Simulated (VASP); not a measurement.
A run of VASP 6.6.1:

Contents of INCAR:

```
  ALGO = Normal
  EDIFF = 1E-6
  ENCUT = 600
  GGA = PE
  GGA_COMPAT = F
  ISIF = 2
  ISMEAR = -1
  LASPH = T
  LCHARG = F
  LREAL = F
  LWAVE = F
  NBANDS = 16
  NELM = 120
  PREC = Accurate
  SIGMA = 0.05
```

The input KPOINTS:

```
k-points
0
Gamma
  9 9 9
```

The input POSCAR:

```
TiO
1.0
    0.0000000000      2.4359187332      2.4359187332
    2.4359187332      0.0000000000      2.4359187332
    2.4359187332      2.4359187332      0.0000000000
Ti O
1 1
Direct
    0.0000000000      0.0000000000      0.0000000000
    0.2500000000      0.2500000000      0.2500000000
```

Potentials or basis: VASP PAW PBE potentials, release 64 (Ti_sv, O).

Launch:

```sh
$ cat potpaw_PBE.64/Ti_sv/POTCAR potpaw_PBE.64/O/POTCAR > POTCAR
$ mpirun -np 1 vasp_std > vasp.out
```

Hardware: 1 thread of Intel Xeon 8481C (shared host).

Q: Estimate the wall time of this run.

A: Wall time 21 s on 1 thread of Intel Xeon 8481C, with other jobs on the host, peak memory 0.17 GiB. Counts: scf iterations 14, k points 35.
